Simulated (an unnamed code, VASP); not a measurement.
**Two plane-wave programs on SrO**

POSCAR

```
SrO
1.0
    4.2700309529      0.0000000000      0.0000000000
   -2.1350154765      3.6979552802      0.0000000000
    0.0000000000      0.0000000000      5.1444468270
Sr O
2 2
Direct
    0.3333333333      0.6666666667     -0.0625000000
    0.6666666667      0.3333333333      0.4375000000
    0.3333333333      0.6666666667      0.4375000000
    0.6666666667      0.3333333333      0.9375000000
```

File INCAR.step1:

```
  ALGO = Normal
  EDIFF = 1E-5
  ENCUT = 520
  GGA = PE
  ISIF = 2
  ISMEAR = 0
  KPAR = 4
  LASPH = T
  LCHARG = F
  LREAL = F
  LWAVE = T
  NBANDS = 24
  NELM = 100
  PREC = Accurate
  SIGMA = 0.01
```

Contents of INCAR.step2:

```
  ALGO = Normal
  EDIFF = 1E-7
  ENCUT = 520
  GGA = PE
  HFSCREEN = 0.2079
  ISIF = 2
  ISMEAR = 0
  ISTART = 1
  KPAR = 4
  LASPH = T
  LCHARG = F
  LHFCALC = T
  LREAL = F
  LWAVE = F
  NBANDS = 24
  NELM = 100
  PREC = Accurate
  PRECFOCK = Normal
  SIGMA = 0.01
```

File KPOINTS:

```
k-points
0
Gamma
  6 6 4
```

Input for the unnamed code:

```yaml
crystal:
  lattice:
    - [4.2700309529, 0.0, 0.0]
    - [-2.1350154765, 3.6979552802, 0.0]
    - [0.0, 0.0, 5.144446827]
  atoms:
    - { symbol: Sr, position: [0.3333333333, 0.6666666667, -0.0625] }
    - { symbol: Sr, position: [0.6666666667, 0.3333333333, 0.4375] }
    - { symbol: O, position: [0.3333333333, 0.6666666667, 0.4375] }
    - { symbol: O, position: [0.6666666667, 0.3333333333, 0.9375] }
kpoints:
  mp_grid: { grid: [6, 6, 4] }
  band_path:
    path:
      - [0.0, 0.0, 0.0]
      - [0.5, 0.0, 0.0]
      - [0.3333333333, 0.3333333333, 0.0]
      - [0.0, 0.0, 0.5]
      - [0.5, 0.0, 0.5]
      - [0.3333333333, 0.3333333333, 0.5]
    npoints: 1
hamiltonian:
  xc: hse06
scf:
  occupations: { method: fixed }
  n_extra_bands: 5
output:
  forces: true
  stress: true
  eigenvalues: true
```

Alike in both runs: task single point; functional HSE06; k mesh 6 × 6 × 4; no spin polarisation.

|  | VASP | unnamed code |
| --- | --- | --- |
| version | VASP 6.6.1 | unnamed code |
| potentials or method | VASP PAW PBE potentials, release 64 (Sr_sv, O) | plane waves, PAW |
| plane-wave cutoff (eV) | 520 | 420 |
| occupations | gaussian, width 0.01 eV | fixed |
| valence electrons in the cell | 32 | 32 |

```tsv
	VASP	unnamed code	unnamed code less VASP
gap on the k mesh at the Fermi level (eV)	3.98	4.00	+0.021
pressure (GPa)	0.1	-0.3	-0.47
```

The unnamed code's warnings: stress exchange threshold loose, stress scf threshold loose.

Run times:

|  | unnamed code | VASP |
| --- | --- | --- |
| wall time | 32 s | not given |
| run on | 4 threads | 4 cores (one MPI rank each) |
| processor | Arm Neoverse V2 | AMD EPYC 7R43 (Zen 3) |
| launch command | `dft run input.yaml --threads 4 --pin off --max-ram 3686MiB --backend cpu --events-out ev --progress --plain --runs-dir out` | `mpirun -np 4 vasp_std > vasp.out` |

Each time is that of a single run on a host shared with other jobs, which can slow it. A time includes anything else that the run computed. The unnamed code was a development build.
